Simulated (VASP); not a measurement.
A run of VASP 6.6.1 is set up as follows.

POSCAR

```
Ca
1.0
   -2.1932468212      2.1932468212      2.1835114249
    2.1932468212     -2.1932468212      2.1835114249
    2.1932468212      2.1932468212     -2.1835114249
Ca
1
Direct
    0.5000000000      0.5000000000      0.0000000000
```

Contents of INCAR.step1:

```
SYSTEM = Ca
PREC = Accurate
ENCUT = 520
ISMEAR = 0
SIGMA = 0.1
LREAL = .FALSE.
LASPH = .TRUE.
NELM = 60
NBANDS = 11
GGA = PE
ALGO = Normal
EDIFF = 1E-4
LWAVE = .TRUE.
LCHARG = .FALSE.
```

File INCAR.step2:

```
SYSTEM = Ca
PREC = Accurate
ENCUT = 520
EDIFF = 1E-7
ISMEAR = 0
SIGMA = 0.1
LREAL = .FALSE.
LASPH = .TRUE.
NELM = 60
ALGO = Normal
ISIF = 2
LWAVE = .FALSE.
LCHARG = .FALSE.
METAGGA = R2SCAN
LMIXTAU = .TRUE.
NBANDS = 11
ISTART = 1
```

File KPOINTS:

```
regular mesh
0
G
  14 14 14
  0 0 0
```

Potentials or basis: VASP PAW PBE potentials, release 64 (Ca_sv).

Run with:

```bash
$ cat potpaw_PBE.64/Ca_sv/POTCAR > POTCAR
$ cp INCAR.step1 INCAR
$ mpirun -np 1 vasp_std > vasp.out
$ cp INCAR.step2 INCAR
$ mpirun -np 1 vasp_std > vasp.out
```

(1) Predict the band gap on the k mesh.

(2) What does it give for the pressure?

Results:

(1) zero (bands 5 and 6 overlap by 0.40 eV).

(2) 0.6 GPa.

Caveat: the PAW data sets were made with another functional, which shifts forces and pressure a little.

Timing: the r2SCAN single point behind this took 5.8 min on one MPI rank of AMD EPYC 7R13 (Zen 3). The host was shared with other jobs.
